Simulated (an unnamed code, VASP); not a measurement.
Two plane-wave programs on Pt

```xyz
2
Lattice="2.4846 0.0000 0.0000 -1.2423 2.6299 0.0000 0.0000 0.0000 4.7921" Properties=species:S:1:pos:R:3 pbc="T T T"
Pt    1.2423    0.8766    3.5941
Pt    0.0000    1.7533    1.1980
```

Change from the starting cell: strain -0.1000 x Voigt [1, -1, 0, 0, 0, 0], atoms carried along.

Alike in both runs: task single point; functional r2SCAN; k mesh 18 × 18 × 10; occupations gaussian, width 0.15 eV; no spin polarisation.

```csv
,VASP,unnamed code
version,VASP 6.6.1,unnamed code
potentials or method,"VASP PAW PBE potentials, release 64 (Pt)","scalar-relativistic, plane waves, PAW"
plane-wave cutoff (eV),520,500
valence electrons in the cell,20,36
```

The unnamed code gave:

| Property | Result |
| --- | --- |
| gap on the k mesh at the Fermi level (eV) | none |
| pressure (GPa) | 6.7 |
| traceless stress, the component that is largest in VASP (GPa) | 36.48 |
| rms of the force components (eV/Å) | 0.016 |

Question: What did VASP give for the same quantities?

Answer: gap on the k mesh at the Fermi level (eV): none; pressure (GPa): 7.4; traceless stress, the component that is largest in VASP (GPa): 36.90; rms of the force components (eV/Å): 0.019.

VASP's potentials were made for PBE, not for r2SCAN. Atom by atom the forces differ by 0.003 eV/Å (rms over components). A gap of «none» marks a metal or a gap that the smearing closes. VASP's potentials hold 20 valence electrons a cell and the unnamed code's 36, so a difference there can come from the potentials and not from the codes.

Neither program's run includes spin-orbit coupling.

Run times:

|  | VASP | unnamed code |
| --- | --- | --- |
| wall time | not given | 65 s |
| run on | 1 core | 1 thread |
| processor | virtual AMD Turin | Intel Xeon at 2.5 GHz (Skylake/Cascade Lake) |
| launch command | `mpirun -np 1 vasp_std > vasp.out` | `dft run input.yaml --threads 1 --pin off --max-ram 2560MiB --backend cpu --events-out ev --progress --plain --runs-dir out` |

Each run was timed once on a shared host, so it is rough. A run may also have computed things that aren't shown. The unnamed code was a development build. These times show the scale of the cost.
